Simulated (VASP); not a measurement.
Set up this calculation in VASP 6.6.1, as the native input.

| Item | Value |
| --- | --- |
| Task | single point |
| Functional | PBE |
| Potentials or basis | VASP PAW PBE potentials, release 64 (Ge_d, Bi_d, P) |
| Cutoff | 520 eV |
| k mesh | 6 × 6 × 6 |
| Occupations | gaussian, width 0.1 eV |
| Spin | no spin polarisation |
| Dipole correction | no |
| Further INCAR settings | ALGO = Normal; EDIFF = 1e-06; NBANDS = 68 |

The structure of Ge6BiP3 lies in POSCAR:

```
Ge6BiP3
1.0
    0.0000000000      5.1145658811      5.1145658811
    5.1145658811      0.0000000000      5.1145658811
    5.1145658811      5.1145658811      0.0000000000
Ge Bi P
6 1 3
Direct
    0.7291864560      0.2708135440      0.2708135440
    0.2708135440      0.2708135440      0.7291864560
    0.2708135440      0.7291864560      0.7291864560
    0.2708135440      0.7291864560      0.2708135440
    0.7291864560      0.2708135440      0.7291864560
    0.7291864560      0.7291864560      0.2708135440
    0.0000000000      0.0000000000      0.0000000000
    0.7500000000      0.7500000000      0.7500000000
    0.2500000000      0.2500000000      0.2500000000
    0.5000000000      0.5000000000      0.5000000000
```

The cell was generated, and may not be a known phase.

One way to write it, as run:

INCAR

```
PREC = Accurate
ENCUT = 520
EDIFF = 1E-6
ISMEAR = 0
SIGMA = 0.1
LREAL = F
LASPH = T
NELM = 100
ALGO = Normal
ISIF = 2
LWAVE = F
LCHARG = T
GGA = PE
LELF = T
LVHAR = T
NBANDS = 68
```

KPOINTS

```
regular mesh
0
Gamma
  6 6 6
```

Potentials or basis: VASP PAW PBE potentials, release 64 (Ge_d, Bi_d, P).

Launch:

```bash
$ cat potpaw_PBE.64/Ge_d/POTCAR potpaw_PBE.64/Bi_d/POTCAR potpaw_PBE.64/P/POTCAR > POTCAR
$ mpirun -np 1 vasp_std > vasp.out
```

Results of the run:

The pressure is -0.1 GPa. The largest force is 0.011 eV/Å. The band gap on the k mesh is zero (bands 57 and 58 overlap by 1.70 eV).

Caveat: spin-orbit coupling is left out, which moves the levels of the heavy elements.

Run time: 7.9 min on 1 thread of AMD EPYC 7R43 64-Core Processor (Zen 3) (shared host), peak memory 0.49 GiB.
